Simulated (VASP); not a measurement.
Crystal: InSb.

```xyz
2
Lattice="-0.0364 3.2759 3.2759 3.2759 -0.0364 3.2759 3.2759 3.2759 -0.0364" Properties=species:S:1:pos:R:3 pbc="T T T"
In   -0.0062   -0.0062   -0.0062
Sb    1.6350    1.6350    1.6350
```

This cell differs from its parent crystal: epitaxial 111 strain +1.0%.

Base run:

- Program: VASP 6.6.1
- Functional: PBE
- Potentials or basis: VASP PAW PBE potentials, release 64 (In_d, Sb)
- Cutoff: 520 eV
- k mesh: 6 × 6 × 6
- Occupations: fermi-dirac, width 0.02 eV
- Spin: no spin polarisation

Its results: band gap on the k mesh 0.11 eV, direct; pressure 0.9 GPa; largest force 0.013 eV/Å.

The run is repeated on the same cell with these changes: functional from PBE to r2SCAN; further incar settings from ALGO = Normal; EDIFF = 1e-07; NBANDS = 16 to ALGO = Normal; EDIFF = 1e-06; NBANDS = 16. What comes out?

Band gap on the k mesh 0.12 eV, direct; pressure -0.6 GPa; largest force 0.006 eV/Å.

Caveats: spin-orbit coupling is left out, which moves the levels of the heavy elements; the PAW data sets were made with another functional, which shifts forces and pressure a little (some runs).

A k mesh can miss the band edges.

Wall time of the runs with 2 atoms in the input: PBE single point, 46 s; r2SCAN single point, 2.3 min. They ran on one MPI rank of Intel Xeon Platinum 8259CL (Skylake/Cascade Lake). Launch command: `mpirun -np 1 vasp_std > vasp.out`. Each time covers all that its run computed. The hosts were shared, so the times are rough.
